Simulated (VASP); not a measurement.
Nd3BeCl: single point with PBE

The system is Nd3BeCl.

```
CELL_PARAMETERS angstrom
5.65915 0.00000 0.00000
0.00000 5.65915 0.00000
0.00000 0.00000 5.44026
ATOMIC_POSITIONS crystal
Nd 0.50000 0.00000 0.50000
Nd 0.00000 0.50000 0.50000
Nd 0.50000 0.50000 0.00000
Be 0.50000 0.50000 0.50000
Cl 0.00000 0.00000 0.50000
```

The cell was built from a structure type or drawn by symmetry, and may not be a known phase.

```yaml
Program: VASP 6.6.1
Task: single point
Functional: PBE
Potentials_or_basis: VASP PAW PBE potentials, release 64 (Nd_3, Be, Cl), 4f in core
Cutoff: 600 eV
k_mesh: 4 × 4 × 2
Occupations: gaussian, width 0.1 eV
Spin: no spin polarisation
Dipole_correction: no
Mended: yes
Further_INCAR_settings: ALGO = Normal; EDIFF = 1e-06; NBANDS = 29
```

```yaml
Pressure: 0.1 GPa
Band_gap_on_the_k_mesh: zero (bands 21 and 22 overlap by 0.74 eV)
```

Levels at points of the mesh, in eV from the Fermi level:
| k point | band 18 | band 19 | band 20 | band 21 | band 22 | band 23 |
| --- | --- | --- | --- | --- | --- | --- |
| (0.00, 0.00, 0.00) | -1.78 | -0.86 | -0.70 | -0.51 | -0.51 | 1.62 |
| (0.50, 0.00, 0.00) | -1.29 | -1.13 | -0.19 | -0.15 | -0.03 | 0.32 |
| (0.50, 0.50, 0.00) | -1.42 | -1.42 | -0.30 | 0.04 | 0.04 | 0.29 |
| (0.00, 0.00, 0.50) | -1.34 | -0.61 | -0.11 | 0.04 | 0.04 | 0.14 |
| (0.50, 0.00, 0.50) | -1.80 | -1.67 | -0.76 | 0.02 | 0.10 | 0.79 |
| (0.50, 0.50, 0.50) | -1.91 | -1.91 | -1.27 | 0.22 | 0.90 | 1.14 |

It took 30 s on 1 thread of Intel(R) Xeon(R) 6975P-C (Granite Rapids) (shared host), peak memory 0.35 GiB.

Caveat: the k points lie up to 0.58 Å⁻¹ apart, too coarse for converged energies and pressures of a metal; spin-orbit coupling is left out, which moves the levels of the heavy elements; the 4f electrons are frozen in the core, so they carry no moment and show no levels; the run has no spin polarisation. With open d or f shells a metallic result of PBE can be an artefact of self-interaction; +U or a hybrid may open a gap.
